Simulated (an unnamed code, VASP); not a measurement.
Na: VASP beside the unnamed code

```xyz
8
Lattice="-4.3381 4.3381 4.3381 4.3381 -4.3381 4.3381 4.3381 4.3381 -4.3381" Properties=species:S:1:pos:R:3 pbc="T T T"
Na    0.8936    0.8936    0.8936
Na   -0.8936    3.4444    0.8936
Na    0.8936   -0.8936    3.4444
Na    3.4444    0.8936   -0.8936
Na    3.4444    3.4444    3.4444
Na    0.8936    5.2317   -0.8936
Na   -0.8936    0.8936    5.2317
Na    5.2317   -0.8936    0.8936
```

Alike in both runs: task single point; functional PBE; k mesh 4 × 4 × 4; occupations gaussian, width 0.1 eV; no spin polarisation.

|  | VASP | unnamed code |
| --- | --- | --- |
| version | VASP 6.6.1 | unnamed code |
| potentials or method | VASP PAW PBE potentials, release 64 (Na_pv) | scalar-relativistic, plane waves, PAW |
| plane-wave cutoff (eV) | 520 | 420 |
| valence electrons in the cell | 56 | 72 |

```tsv
	VASP	unnamed code	unnamed code less VASP
gap on the k mesh at the Fermi level (eV)	none	none	-
pressure (GPa)	0.5	0.6	+0.04
rms of the force components (eV/Å)	0.136	0.135	-0.0005
```

Atom by atom the forces differ by 0.000 eV/Å (rms over components). A gap of «none» marks a metal or a gap that the smearing closes. With one functional, cell and mesh, what is left measures potentials, basis and numerics. VASP's potentials hold 56 valence electrons a cell and the unnamed code's 72, so a difference there can come from the potentials and not from the codes.
